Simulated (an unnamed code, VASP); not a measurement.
## NbP: VASP beside the unnamed code

```
Nb P
1.0
     3.32025    0.00000    0.00000
     0.00000    3.32025    0.00000
     0.00000    0.00000   24.39647
Nb P
4 4
Direct
  0.50000 0.50000 0.30742
  0.00000 0.50000 0.42312
  0.00000 0.00000 0.53882
  0.50000 0.00000 0.65451
  0.00000 0.00000 0.34549
  0.50000 0.00000 0.46118
  0.50000 0.50000 0.57688
  0.00000 0.50000 0.69258
```

Alike in both runs: task single point; functional PBEsol; k mesh 10 × 10 × 1; occupations gaussian, width 0.1 eV; no spin polarisation.

```csv
,VASP,unnamed code
version,VASP 6.6.1,unnamed code
potentials or method,"VASP PAW PBE potentials, release 64 (Nb_sv, P)","scalar-relativistic, plane waves, PAW"
plane-wave cutoff (eV),520,420
valence electrons in the cell,72,72
```

The unnamed code gave:

| Property | Result |
| --- | --- |
| gap on the k mesh at the Fermi level (eV) | none |
| rms of the force components (eV/Å) | 0.284 |

Question: Which values does VASP return?

Answer: gap on the k mesh at the Fermi level (eV): none; rms of the force components (eV/Å): 0.285.

VASP's potentials were made for PBE, not for PBEsol. A gap of «none» marks a metal or a gap that the smearing closes.

How long it took:

- unnamed code: 36 s of wall time on 1 thread of an AMD EPYC 7R43 (Zen 3), started by `dft run input.yaml --threads 1 --pin off --max-ram 2560MiB --backend cpu --events-out ev --progress --plain --runs-dir out`.

Each time is that of a single run on a shared host, so it is rough. A run may also have computed things that aren't shown. The unnamed code was a development build. These times show the scale of the cost.
